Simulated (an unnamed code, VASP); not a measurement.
# Two plane-wave programs on Sn2Sb

```
CELL_PARAMETERS angstrom
5.28441 0.00000 0.00000
-2.64220 4.57643 0.00000
0.00000 0.00000 3.44846
ATOMIC_POSITIONS crystal
Sn 0.33333 0.66667 0.50000
Sn 0.66667 0.33333 0.50000
Sb 0.00000 0.00000 0.00000
```

Alike in both runs: functional PBE; k mesh 6 × 6 × 4; occupations gaussian, width 0.1 eV; no spin polarisation.

The unnamed code relaxed the structure, and its values are those at the end. VASP's run is a single point on that final structure, the one shown.

|  | VASP | unnamed code |
| --- | --- | --- |
| version | VASP 6.6.1 | unnamed code |
| potentials or method | VASP PAW PBE potentials, release 64 (Sn_d, Sb) | scalar-relativistic, plane waves, PAW |
| plane-wave cutoff (eV) | 520 | 420 |
| valence electrons in the cell | 33 | 43 |

```csv
,VASP,unnamed code,unnamed code less VASP
gap on the k mesh at the Fermi level (eV),none,none,-
pressure (GPa),0.0,0.0,+0.08
```

A gap of «none» marks a metal or a gap that the smearing closes. With one functional, cell and mesh, what is left measures potentials, basis and numerics. VASP's potentials hold 33 valence electrons a cell and the unnamed code's 43, so a difference there can come from the potentials and not from the codes.

The k mesh is coarse, so the values compare programs but aren't converged. Spin-orbit coupling is off throughout.

Time and hardware:

|  | unnamed code | VASP |
| --- | --- | --- |
| wall time | 38 s | not given |
| run on | 1 thread | 1 core |
| processor | Arm Neoverse V1 | virtual AMD Turin |
| launch command | `dft run input.yaml --threads 1 --pin off --max-ram 2560MiB --backend cpu --events-out ev --progress --plain --runs-dir out` | `mpirun -np 1 vasp_std > vasp.out` |

Each time is that of a single run on a shared host, so it is rough. The unnamed code's time covers its whole relaxation, of 14 steps. The unnamed code was a development build.
